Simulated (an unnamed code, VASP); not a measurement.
**One calculation of Mg64O65, two programs**

```
Mg O
1.0
     0.00000    8.50876    8.50876
     8.50876    0.00000    8.50876
     8.50876    8.50876    0.00000
Mg O
64 65
Cartesian
  0.0094 0.0123 0.0122
  2.1339 2.1277 0.0178
  4.2640 4.2804 0.0103
  6.4049 6.3958 0.0337
  2.1338 0.0180 2.1274
  4.2638 2.1352 2.1349
  6.3842 4.2563 2.1308
  8.4908 6.3831 2.1194
  4.2639 0.0105 4.2803
  6.3841 2.1309 4.2562
  8.5039 4.2508 4.2505
  10.6294 6.3761 4.1157
  6.4050 0.0337 6.3957
  8.4908 2.1195 6.3830
  10.6295 4.1161 6.3759
  12.9165 6.4045 6.4044
  0.0054 2.1362 2.1361
  2.1354 4.2536 2.1437
  4.2871 6.3960 2.1515
  6.3933 8.5232 2.1401
  2.1354 2.1438 4.2533
  4.2588 4.2584 4.2582
  6.3728 6.3833 4.2372
  8.5138 8.4994 4.2606
  4.2869 2.1518 6.3958
  6.3726 4.2376 6.3832
  8.3689 6.3763 6.3761
  10.6573 8.6634 6.4043
  6.3933 2.1402 8.5230
  8.5137 4.2608 8.4994
  10.6573 6.4043 8.6636
  12.7820 8.5286 8.5283
  0.0083 4.2638 4.2637
  2.1356 6.3913 4.2659
  4.2656 8.5212 4.2648
  6.3894 10.6450 4.2608
  2.1354 4.2659 6.3910
  4.2581 6.3886 6.3884
  6.3809 8.5269 6.3892
  8.5066 10.6526 6.3909
  4.2654 4.2649 8.5210
  6.3808 6.3895 8.5267
  8.5336 8.5195 8.5192
  10.6491 10.6604 8.5426
  6.3894 4.2610 10.6448
  8.5066 6.3910 10.6525
  10.6491 8.5428 10.6602
  12.7763 10.6490 10.6488
  0.0104 6.3910 6.3909
  2.1331 8.5137 6.3884
  4.2714 10.6364 6.3890
  6.3973 12.7622 6.3908
  2.1330 6.3885 8.5135
  4.2608 8.5163 8.5161
  6.3885 10.6440 8.5192
  8.5115 12.7670 8.5145
  4.2713 6.3892 10.6362
  6.3884 8.5194 10.6437
  8.5095 10.6397 10.6396
  10.6364 12.7462 10.6282
  6.3971 6.3909 12.7620
  8.5116 8.5146 12.7668
  10.6365 10.6285 12.7459
  12.7526 12.7696 12.7694
  2.1344 2.1357 2.1356
  4.2549 4.2571 2.1373
  6.3885 6.3899 2.1351
  8.5225 8.5226 2.1336
  4.2548 2.1375 4.2569
  6.3689 4.2510 4.2509
  8.4406 6.3802 4.1872
  10.6433 8.5072 4.2723
  6.3886 2.1354 6.3897
  8.4406 4.1875 6.3802
  10.2287 5.9760 5.9755
  12.8456 8.5925 6.3977
  8.5225 2.1337 8.5225
  10.6432 4.2723 8.5072
  12.8456 6.3977 8.5924
  14.9165 8.5284 8.5283
  2.1330 4.2635 4.2634
  4.2598 6.3900 4.2642
  6.3869 8.5228 4.2692
  8.5195 10.6439 4.2661
  4.2597 4.2644 6.3898
  6.3559 6.3888 6.3886
  8.5256 8.5072 6.3899
  10.6445 10.6764 6.3914
  6.3868 4.2693 8.5225
  8.5256 6.3901 8.5071
  10.6509 8.5924 8.5923
  12.7815 10.6632 8.5284
  8.5195 4.2664 10.6436
  10.6445 6.3915 10.6765
  12.7816 8.5285 10.6631
  14.9037 10.6505 10.6504
  2.1344 6.3900 6.3898
  4.2607 8.5164 6.3910
  6.3890 10.6446 6.3898
  8.5168 12.7722 6.3885
  4.2607 6.3912 8.5162
  6.3892 8.5137 8.5134
  8.5103 10.6462 8.5104
  10.6430 12.7731 8.5153
  6.3889 6.3900 10.6443
  8.5102 8.5106 10.6460
  10.6430 10.6441 10.6439
  12.7758 12.7781 10.6424
  8.5167 6.3886 12.7720
  10.6431 8.5155 12.7729
  12.7759 10.6427 12.7779
  14.8970 12.7751 12.7749
  2.1356 8.5163 8.5161
  4.2582 10.6447 8.5134
  6.3908 12.7658 8.5104
  8.5176 14.8985 8.5152
  4.2582 8.5136 10.6444
  6.3826 10.6382 10.6380
  8.5042 12.7597 10.6244
  10.6419 14.8975 10.6113
  6.3907 8.5105 12.7656
  8.5042 10.6246 12.7596
  10.6335 12.6963 12.6960
  12.7604 14.8988 12.7811
  8.5177 8.5154 14.8984
  10.6420 10.6117 14.8972
  12.7604 12.7813 14.8988
  14.9297 14.9001 14.9000
  11.0575 6.8046 6.8049
```

Alike in both runs: task single point; functional r2SCAN; k mesh 1 × 1 × 1; occupations fermi-dirac, width 0.01 eV; no spin polarisation.

|  | VASP | unnamed code |
| --- | --- | --- |
| version | VASP 6.6.1 | unnamed code |
| potentials or method | VASP PAW PBE potentials, release 64 (Mg, O) | plane-wave PAW DFT |
| plane-wave cutoff (eV) | 520 | 500 |
| valence electrons in the cell | 518 | 1030 |

VASP gave:

```
gap on the k mesh at the Fermi level (eV) : 5.09
rms of the force components (eV/Å)        : 0.013
```

**Question.** Which values does the unnamed code return?

**Answer.** gap on the k mesh at the Fermi level (eV): 5.13; rms of the force components (eV/Å): 0.022.

VASP's potentials were made for PBE, not for r2SCAN. The functional is the same, so the differences come from potentials, cutoffs and numerics. VASP's potentials hold 518 valence electrons a cell and the unnamed code's 1030, so a difference there can come from the potentials and not from the codes. The unnamed code's warnings: net force over tolerance.

Run times:

|  | VASP | unnamed code |
| --- | --- | --- |
| wall time | not given | 3.2 s |
| run on | 1 MPI rank | 4 threads |
| processor | AMD EPYC 7R13 (Zen 3) | AMD EPYC 7R13 (Zen 3) |
| GPUs | 1 NVIDIA H100 GPU | 1 NVIDIA H100 GPU |
| launch command | `mpirun -np 1 vasp_gam > vasp.out` | not recorded |

Each run was timed once on a host shared with other jobs, which can slow it. A time includes anything else that the run computed. The unnamed code was a development build.
